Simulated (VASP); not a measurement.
# Na3Cd2 (Pmmm) in VASP: further runs

Aim: see how the results for Na3Cd2 move with the level of theory and the settings. Levels: RPBE, PBE+D3(BJ), PBEsol, PBE. Tasks: single point.

Everything below comes from runs of VASP 6.6.1. Logs are shortened: lines on timing, memory, paths and dates and some standing lists are left out, and cuts for length are marked.

### Step 1. The cell of the first run

Symmetry: Pmmm, No. 47, orthorhombic system. The conventional cell has a = 5.559 Å, b = 6.838 Å, c = 8.243 Å, α = 90.00°, β = 90.00°, γ = 90.00°. Within 3.7 Å of Na (site symmetry mmm) lie 2 Cd at 2.78 Å. Na (site symmetry mmm) has 2 Na at 2.78 Å within 3.7 Å. Na (site symmetry mmm) has 2 Na at 2.78 Å within 3.7 Å. Cd (site symmetry mmm) has 2 Cd at 3.42 Å and 4 Na at 4.41 Å within 4.5 Å. Cd (site symmetry mmm) has 2 Na at 2.78 Å and 2 Cd at 3.42 Å within 3.7 Å.

### Step 2. Single point, RPBE

Contents of INCAR:

```
PREC     = Accurate       # precision mode
ENCUT    = 500            # plane-wave cutoff, eV
EDIFF    = 1E-6           # SCF threshold, eV
ISMEAR   = -1             # smearing method
SIGMA    = 0.035          # smearing width, eV
LREAL    = F              # projectors in reciprocal space
LASPH    = T              # aspherical terms in the spheres
NELM     = 120            # most SCF steps
ALGO     = Normal         # electronic algorithm
ISIF     = 2              # what is computed and relaxed
LWAVE    = F              # write WAVECAR
LCHARG   = T              # write CHGCAR
GGA      = RP             # functional
LELF     = T              # ELF
LVHAR    = T            
NBANDS   = 30             # bands
GGA_COMPAT= F
```

Contents of KPOINTS:

```
regular mesh
0
Gamma
  3 3 3
```

Contents of POSCAR:

```
Na3Cd2
1.0
    8.2434680000      0.0000000000      0.0000000000
    0.0000000000      6.8380930000      0.0000000000
    0.0000000000      0.0000000000      5.5585730000
Na Cd
3 2
Direct
    0.5000000000      0.0000000000      0.0000000000
    0.0000000000      0.0000000000      0.5000000000
    0.0000000000      0.0000000000      0.0000000000
    0.5000000000      0.5000000000      0.5000000000
    0.5000000000      0.0000000000      0.5000000000
```

Potentials or basis: VASP PAW PBE potentials, release 64 (Na_pv, Cd).

Run with:

```
$ cat potpaw_PBE.64/Na_pv/POTCAR potpaw_PBE.64/Cd/POTCAR > POTCAR
$ mpirun -np 1 vasp_std > vasp.out
```

OUTCAR:

```text
PREC = Accurate
   ENCUT = 500
   EDIFF = 1E-6
   ISMEAR = -1
   LREAL = F
   LASPH = T
   NELM = 120
   ISIF = 2
   GGA = RP

 ion  position               nearest neighbor table
   1  0.500  0.000  0.000-   5 2.78   5 2.78
   2  0.000  0.000  0.500-   3 2.78   3 2.78
   3  0.000  0.000  0.000-   2 2.78   2 2.78
   4  0.500  0.500  0.500-   5 3.42   5 3.42
   5  0.500  0.000  0.500-   1 2.78   1 2.78   4 3.42   4 3.42

  LATTYP: Found a simple orthorhombic cell.
 ALAT       =     5.5585730000
 B/A-ratio  =     1.2301885754
 C/A-ratio  =     1.4830187532

  Lattice vectors:

 A1 = (   0.0000000000,   0.0000000000,  -5.5585730000)
 A2 = (   0.0000000000,   6.8380930000,   0.0000000000)
 A3 = (   8.2434680000,   0.0000000000,   0.0000000000)

Analysis of symmetry for initial positions (statically):
=====================================================================
 Subroutine PRICEL returns:
 Original cell was already a primitive cell.

 Routine SETGRP: Setting up the symmetry group for a
 simple orthorhombic supercell.

 Subroutine GETGRP returns: Found  8 space group operations
 (whereof  8 operations were pure point group operations)
 out of a pool of  8 trial point group operations.

The static configuration has the point symmetry D_2h.

Analysis of symmetry for dynamics (positions and initial velocities):
=====================================================================
 Subroutine PRICEL returns:
 Original cell was already a primitive cell.

 Routine SETGRP: Setting up the symmetry group for a
 simple orthorhombic supercell.

 Subroutine GETGRP returns: Found  8 space group operations
 (whereof  8 operations were pure point group operations)
 out of a pool of  8 trial point group operations.

The dynamic configuration has the point symmetry D_2h.

 Subroutine INISYM returns: Found  8 space group operations
 (whereof  8 operations are pure point group operations),
 and found     1 'primitive' translations

----------------------------------------------------------------------------------------

                                     Primitive cell

  volume of cell :     313.3345

  direct lattice vectors                    reciprocal lattice vectors
     8.243468000  0.000000000  0.000000000     0.121308168  0.000000000  0.000000000
     0.000000000  6.838093000  0.000000000     0.000000000  0.146239602  0.000000000
     0.000000000  0.000000000  5.558573000     0.000000000  0.000000000  0.179902288

  length of vectors
     8.243468000  6.838093000  5.558573000     0.121308168  0.146239602  0.179902288

  position of ions in fractional coordinates (direct lattice)
     0.500000000  0.000000000  0.000000000
     0.000000000  0.000000000  0.500000000
     0.000000000  0.000000000  0.000000000
     0.500000000  0.500000000  0.500000000
     0.500000000  0.000000000  0.500000000

  ion indices of the primitive-cell ions
   primitive index   ion index
                 1           1
                 2           2
                 3           3
                 4           4
                 5           5

----------------------------------------------------------------------------------------

 KPOINTS: regular mesh

Automatic generation of k-mesh.
 Grid dimensions read from file:
 generate k-points for:    3    3    3

 Generating k-lattice:

  Cartesian coordinates                     Fractional coordinates (reciprocal lattice)
     0.040436056  0.000000000  0.000000000     0.333333333  0.000000000  0.000000000
     0.000000000  0.048746534  0.000000000     0.000000000  0.333333333  0.000000000
     0.000000000  0.000000000  0.059967429     0.000000000  0.000000000  0.333333333

  Length of vectors
     0.040436056  0.048746534  0.059967429

  Shift w.r.t. Gamma in fractional coordinates (k-lattice)
     0.000000000  0.000000000  0.000000000

 Subroutine IBZKPT returns following result:
 ===========================================

 Found      8 irreducible k-points:

 Following reciprocal coordinates:
            Coordinates               Weight
  0.000000  0.000000  0.000000      1.000000
  0.333333  0.000000  0.000000      2.000000
  0.000000  0.333333  0.000000      2.000000
  0.333333  0.333333  0.000000      4.000000
  0.000000  0.000000  0.333333      2.000000
  0.333333  0.000000  0.333333      4.000000
  0.000000  0.333333  0.333333      4.000000
  0.333333  0.333333  0.333333      8.000000
   k-points           NKPTS =      8   k-points in BZ     NKDIM =      8   number of bands    NBANDS=     30
   number of dos      NEDOS =    301   number of ions     NIONS =      5
   total plane-waves  NPLWV = 126000
   dimension x,y,z NGX =    60 NGY =   50 NGZ =   42
   dimension x,y,z NGXF=   120 NGYF=  100 NGZF=   84
   ions per type =               3   2
   NGX,Y,Z   is equivalent  to a cutoff of  12.10, 12.16, 12.56 a.u.
   NGXF,Y,Z  is equivalent  to a cutoff of  24.20, 24.31, 25.12 a.u.
 SYSTEM =  unknown system
   PREC   = accura    normal or accurate (medium, high low for compatibility)
   ISTART =      0    job   : 0-new  1-cont  2-samecut
   ICHARG =      2    charge: 1-file 2-atom 10-const
   ISPIN  =      1    spin polarized calculation?
   LNONCOLLINEAR =      F non collinear calculations
   LSORBIT =      F    spin-orbit coupling
   LASPH  =      T    aspherical Exc in radial PAW
   ENCUT  =  500.0 eV  36.75 Ry    6.06 a.u.  15.03 12.47 10.13*2*pi/ulx,y,z
   NELM   =    120;   NELMIN=  2; NELMDL= -5     # of ELM steps
   EDIFF  = 0.1E-05   stopping-criterion for ELM
   LREAL  =      F    real-space projection
   EDIFFG = 0.1E-04   stopping-criterion for IOM
   NSW    =      0    number of steps for IOM
   IBRION =     -1    ionic relax: 0-MD 1-quasi-New 2-CG
   NFREE  =      0    steps in history (QN), initial steepest desc. (CG)
   ISIF   =      2    stress and relaxation
   ISYM   =      2    0-nonsym 1-usesym 2-fastsym
   POTIM  = 0.5000    time-step for ionic-motion
   TEBEG  =    0.0;   TEEND  =   0.0 temperature during run
   PSTRESS=    0.0 pullay stress
   NELECT =      45.0000    total number of electrons
   NUPDOWN=      -1.0000    fix difference up-down
   EMIN   =  10.00;   EMAX   =-10.00  energy-range for DOS
   EFERMI =   0.00;   METHOD = LEGACY
   ISMEAR =    -1;   SIGMA  =   0.04  broadening in eV -4-tet -1-fermi 0-gaus
   EFERMI_NEDOS =   21; number of points for ismear=-14 and -15
   IALGO  =     38    algorithm
   IMIX   =      4    mixing-type and parameters
     AMIX     =   0.40;   BMIX     =  1.00
     AMIX_MAG =   1.60;   BMIX_MAG =  1.00
  volume/ion in A,a.u.               =      62.67       422.90
  Fermi-wavevector in a.u.,A,eV,Ry     =   0.857320  1.620100 10.000247  0.734997
  Thomas-Fermi vector in A             =   1.974355
   LORBIT       =      0    0 simple, 1 ext, 2 COOP (PROOUT), +10 PAW based schemes
   GGA     = RP    functional components
   LHFCALC =     F    Hartree Fock is set to
   AEXX    =    0.0000 exact exchange contribution
   IVDW    =     0    specifies the selected vdW correction
   LEPSILON=     F    determine dielectric tensor
   LRPA    =     F    only Hartree local field effects (RPA)
 non-spin polarized calculation
  energy-cutoff  :      500.00
  volume of cell :      313.33
 maximum number of plane-waves:      7984
   NGX = 31   NGY = 25   NGZ = 21

 number of electron      45.0000008 magnetization

 Free energy of the ion-electron system (eV)
  ---------------------------------------------------
  ext. energy  EPLUGINS =         0.00000000
  ---------------------------------------------------
  free energy    TOTEN  =        -2.30019422 eV

  energy without entropy =       -2.29289778  energy(sigma->0) =       -2.29654600

 E-fermi :  -0.8655     XC(G=0):  -5.1372

 val. band max:       -1.0045702085   @ k =   0.3333   0.3333   0.3333
 cond. band min:      -0.8053848049   @ k =   0.0000   0.0000   0.3333
 fundamental gap:      0.1991854036
 Fermi energy:        -0.8654526569

 k-point     1 :       0.0000    0.0000    0.0000
  band No.  band energies     occupation
      1     -26.7864      2.00000
      2     -26.6398      2.00000
      3     -26.6050      2.00000
      4     -26.5051      2.00000
      5     -26.4915      2.00000
      6     -26.4716      2.00000
[... 22 lines left out ...]
     29       2.4410      0.00000
     30       2.9170      0.00000

 k-point     2 :       0.3333    0.0000    0.0000
  band No.  band energies     occupation
      1     -26.7864      2.00000
      2     -26.6399      2.00000
      3     -26.6050      2.00000
      4     -26.5051      2.00000
      5     -26.4915      2.00000
      6     -26.4716      2.00000
[... 22 lines left out ...]
     29       2.0501      0.00000
     30       2.6140      0.00000

 k-point     3 :       0.0000    0.3333    0.0000
  band No.  band energies     occupation
      1     -26.7864      2.00000
      2     -26.6399      2.00000
      3     -26.6050      2.00000
      4     -26.5052      2.00000
      5     -26.4915      2.00000
      6     -26.4716      2.00000
[... 22 lines left out ...]
     29       2.3240      0.00000
     30       2.6502      0.00000

 k-point     4 :       0.3333    0.3333    0.0000
  band No.  band energies     occupation
      1     -26.7864      2.00000
      2     -26.6399      2.00000
      3     -26.6050      2.00000
      4     -26.5051      2.00000
      5     -26.4915      2.00000
      6     -26.4716      2.00000
[... 22 lines left out ...]
     29       2.1930      0.00000
     30       2.4333      0.00000

 k-point     5 :       0.0000    0.0000    0.3333
  band No.  band energies     occupation
      1     -26.7306      2.00000
      2     -26.6383      2.00000
      3     -26.6034      2.00000
      4     -26.5492      2.00000
      5     -26.5068      2.00000
      6     -26.4732      2.00000
[... 22 lines left out ...]
     29       1.9031      0.00000
     30       2.4499      0.00000

 k-point     6 :       0.3333    0.0000    0.3333
  band No.  band energies     occupation
      1     -26.7306      2.00000
      2     -26.6383      2.00000
      3     -26.6034      2.00000
      4     -26.5492      2.00000
      5     -26.5068      2.00000
      6     -26.4732      2.00000
[... 22 lines left out ...]
     29       2.0212      0.00000
     30       2.6130      0.00000

 k-point     7 :       0.0000    0.3333    0.3333
  band No.  band energies     occupation
      1     -26.7306      2.00000
      2     -26.6383      2.00000
      3     -26.6034      2.00000
      4     -26.5492      2.00000
      5     -26.5068      2.00000
      6     -26.4732      2.00000
[... 22 lines left out ...]
     29       1.5719      0.00000
     30       1.8248      0.00000

 k-point     8 :       0.3333    0.3333    0.3333
  band No.  band energies     occupation
      1     -26.7306      2.00000
      2     -26.6383      2.00000
      3     -26.6034      2.00000
      4     -26.5492      2.00000
      5     -26.5068      2.00000
      6     -26.4732      2.00000
[... 22 lines left out ...]
     29       2.0356      0.00000
     30       2.6496      0.00000

------------------------ aborting loop because EDIFF is reached ----------------------------------------

  FORCE on cell =-STRESS in cart. coord.  units (eV):
  Direction    XX          YY          ZZ          XY          YZ          ZX
  --------------------------------------------------------------------------------------
  -------------------------------------------------------------------------------------
  Total       -2.7606778     -0.3957207      7.5603497      0.0000000     -0.0000000      0.0000000
  in kB      -14.1162075     -2.0234437     38.6584285      0.0000000     -0.0000000      0.0000000
  external PRESSURE =       7.5062591 kB  Pullay stress =       0.0000000 kB

 VOLUME and BASIS-vectors are now :
 -----------------------------------------------------------------------------
  energy-cutoff  :      500.00
  volume of cell :      313.33
      direct lattice vectors                 reciprocal lattice vectors
     8.243468000  0.000000000  0.000000000     0.121308168  0.000000000  0.000000000
     0.000000000  6.838093000  0.000000000     0.000000000  0.146239602  0.000000000
     0.000000000  0.000000000  5.558573000     0.000000000  0.000000000  0.179902288

 POSITION                                       TOTAL-FORCE (eV/Angst)
 -----------------------------------------------------------------------------------
      4.12173      0.00000      0.00000         0.000000      0.000000      0.000000
      0.00000      0.00000      2.77929         0.000000      0.000000      0.000000
      0.00000      0.00000      0.00000         0.000000      0.000000      0.000000
      4.12173      3.41905      2.77929         0.000000      0.000000      0.000000
      4.12173      0.00000      2.77929         0.000000      0.000000      0.000000
 -----------------------------------------------------------------------------------
    total drift:                                0.000000     -0.000000     -0.000000

  FREE ENERGIE OF THE ION-ELECTRON SYSTEM (eV)
  ---------------------------------------------------
  free  energy   TOTEN  =        -2.3001942219 eV

  energy  without entropy=       -2.2928977837  energy(sigma->0) =       -2.29654600
```

It took 74 s on 1 thread of Intel Xeon (Emerald Rapids), shared host; peak memory 0.36 GiB.

What came out:

* Free energy: -2.3002 eV
* Pressure: 0.8 GPa
* Band gap on the k mesh: zero (an odd number of electrons rules out a gap without spin polarisation)

Caveat: the k points lie up to 0.38 Å⁻¹ apart, too coarse for converged energies and pressures of a metal; the PAW data sets were made with another functional, which shifts forces and pressure a little.

### Step 3. Single point, PBE+D3(BJ)

Contents of INCAR:

```
  PREC = Accurate
  ENCUT = 500
  EDIFF = 1E-6
  ISMEAR = -1
  SIGMA = 0.035
  LREAL = F
  LASPH = T
  NELM = 120
  ALGO = Normal
  ISIF = 2
  LWAVE = F
  LCHARG = F
  GGA = PE
  IVDW = 12
  NBANDS = 30
  GGA_COMPAT = F
```

Contents of KPOINTS:

```
Automatic mesh
0
Gamma
  3 3 3
```

POSCAR is that of step 2.

Potentials or basis: VASP PAW PBE potentials, release 64 (Na_pv, Cd).

Run with:

```
$ cat potpaw_PBE.64/Na_pv/POTCAR potpaw_PBE.64/Cd/POTCAR > POTCAR
$ mpirun -np 1 vasp_std > vasp.out
```

It took 58 s on 1 thread of Intel Xeon (Emerald Rapids), shared host; peak memory 0.37 GiB.

The run converged. Its results:

| Quantity | Value |
| --- | --- |
| Free energy | -3.6474 eV |
| Pressure | 0.3 GPa |
| Band gap on the k mesh | zero (an odd number of electrons rules out a gap without spin polarisation) |
| Dispersion energy per atom | -0.117 eV |

Stress tensor (GPa, compression positive):
```
-1.92  0.00  0.00
 0.00 -0.19  0.00
 0.00  0.00  3.05
```

Levels at points of the mesh, in eV from the Fermi level:
```
           k point  band 18  band 19  band 20  band 21  band 22  band 23  band 24  band 25  band 26  band 27
(0.00, 0.00, 0.00)    -8.33    -8.26    -4.12    -1.30    -0.81    -0.14     0.10     1.32     2.46     2.80
```

Caveat: the k points lie up to 0.38 Å⁻¹ apart, too coarse for converged energies and pressures of a metal.

### Step 4. Single point, PBEsol

Edit INCAR of step 3 so:

```diff
@@ -12,5 +12,5 @@
   LCHARG = F
-  GGA = PE
-  IVDW = 12
+  GGA = PS
   NBANDS = 30
+  ISYM = 0
   GGA_COMPAT = F
```

KPOINTS is that of step 3.

POSCAR is that of step 3.

Run with:

```
$ cat potpaw_PBE.64/Na_pv/POTCAR potpaw_PBE.64/Cd/POTCAR > POTCAR
$ mpirun -np 1 vasp_std > vasp.out
```

It took 1.9 min on 1 thread of Intel Xeon (Emerald Rapids), shared host; peak memory 0.37 GiB.

The run converged. Its results:

```
Free energy            : -3.5524 eV
Pressure               : 0.1 GPa
Band gap on the k mesh : zero (an odd number of electrons rules out a gap without spin polarisation)
```

Stress tensor (GPa, compression positive):
```
-1.79  0.00  0.00
 0.00 -1.05  0.00
 0.00  0.00  3.03
```

Levels at points of the mesh, in eV from the Fermi level:
```csv
k point,band 18,band 19,band 20,band 21,band 22,band 23,band 24,band 25,band 26,band 27
"(0.00, 0.00, 0.00)",-8.27,-8.20,-4.13,-1.28,-0.80,-0.15,0.07,1.31,2.47,2.81
```

Caveat: the k points lie up to 0.38 Å⁻¹ apart, too coarse for converged energies and pressures of a metal; the PAW data sets were made with another functional, which shifts forces and pressure a little.

### Step 5. Single point, PBE

Contents of INCAR:

```
ALGO = Normal ; EDIFF = 1E-6
ENCUT = 520 ; GGA = PE
ISIF = 2 ; ISMEAR = -1
LASPH = True ; LCHARG = False
LREAL = False ; LWAVE = False
NBANDS = 30 ; NELM = 100
PREC = Accurate ; SIGMA = 0.035
```

Contents of KPOINTS:

```
k-points
0
Gamma
  3 3 3
```

POSCAR is that of step 4.

Run with:

```
$ cat potpaw_PBE.64/Na_pv/POTCAR potpaw_PBE.64/Cd/POTCAR > POTCAR
$ mpirun -np 1 vasp_std > vasp.out
```

Run time: 65 s. Hardware: 1 thread of AMD EPYC 7R13 (Zen 3), shared host; peak memory 0.33 GiB.

Results (log left out):

```
Free energy            : -3.0612 eV
Pressure               : 0.4 GPa
Band gap on the k mesh : zero (an odd number of electrons rules out a gap without spin polarisation)
```

Stress tensor (GPa, compression positive):
```
-1.58  0.00  0.00
 0.00 -0.61  0.00
 0.00  0.00  3.32
```

Levels at points of the mesh, in eV from the Fermi level:
```tsv
k point	band 18	band 19	band 20	band 21	band 22	band 23	band 24	band 25	band 26	band 27
(0.00, 0.00, 0.00)	-8.33	-8.26	-4.12	-1.30	-0.81	-0.14	0.10	1.32	2.46	2.80
```

Caveat: the k points lie up to 0.38 Å⁻¹ apart, too coarse for converged energies and pressures of a metal.

### Step 6. Summary

```csv
level,cutoff (eV),gap on the mesh (eV),pressure (GPa)
RPBE,500,none,0.8
PBE+D3(BJ),500,none,0.3
PBEsol,500,none,0.1
PBE,520,none,0.4
```

Alike in all rows: task single point; potentials or basis VASP PAW PBE potentials, release 64 (Na_pv, Cd); no spin polarisation; cell as given; k mesh 3 × 3 × 3; smearing fermi-dirac 0.035 eV.

Caveats: all runs use coarse meshes; the PAW data sets were made with another functional, which shifts forces and pressure a little (at least some runs).

Absolute energies hang on the potentials; compare differences alone.

The gap in the log of VASP goes by the Fermi energy; the results here count the filled bands.